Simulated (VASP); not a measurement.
Here is a VASP 6.6.1 calculation.

POSCAR

```
LuH2
1.0
    0.0036754759      2.4979304840      2.4979304840
    2.4979304840      0.0036754759      2.4979304840
    2.4979304840      2.4979304840      0.0036754759
Lu H
1 2
Direct
    0.0000000000      0.0000000000      0.0000000000
    0.2497859801      0.2497859801      0.2497859801
    0.7502140199      0.7502140199      0.7502140199
```

Contents of INCAR.step1:

```
SYSTEM = LuH2
PREC = Accurate
ENCUT = 520
ISMEAR = 1
SIGMA = 0.1
LREAL = .False.
LASPH = .True.
NELM = 100
NBANDS = 20
ISYM = 0
GGA = PE
ALGO = Normal
EDIFF = 1E-4
LWAVE = .True.
LCHARG = .False.
```

The input INCAR.step2:

```
SYSTEM = LuH2
PREC = Accurate
ENCUT = 520
EDIFF = 1E-6
ISMEAR = 1
SIGMA = 0.1
LREAL = .False.
LASPH = .True.
NELM = 100
ALGO = Normal
ISIF = 2
LWAVE = .False.
LCHARG = .False.
METAGGA = R2SCAN
LMIXTAU = .True.
NBANDS = 20
ISYM = 0
ISTART = 1
```

File KPOINTS:

```
Automatic mesh
0
Gamma
  5 5 5
  0.5 0.5 0.5
```

Potentials or basis: VASP PAW PBE potentials, release 64 (Lu, H).

The run is started by

```bash
$ cat potpaw_PBE.64/Lu/POTCAR potpaw_PBE.64/H/POTCAR > POTCAR
$ cp INCAR.step1 INCAR
$ mpirun -np 1 vasp_std > vasp.out
$ cp INCAR.step2 INCAR
$ mpirun -np 1 vasp_std > vasp.out
```

Task: Estimate the band gap on the k mesh.

Result: Zero (an odd number of electrons rules out a gap without spin polarisation).

Task: What does it give for the pressure?

Result: 0.5 GPa.

Caveat: the k points lie up to 0.44 Å⁻¹ apart, too coarse for converged energies and pressures of a metal; the PAW data sets were made with another functional, which shifts forces and pressure a little; spin-orbit coupling is left out, which moves the levels of the heavy elements; an odd number of electrons without spin polarisation forces a metal; a magnetic or distorted state may lie lower.

The r2SCAN single point behind this (3 atoms in its input) took 71 s of wall time on one MPI rank of Intel Xeon 6975P-C (Granite Rapids). The host was shared with other jobs.
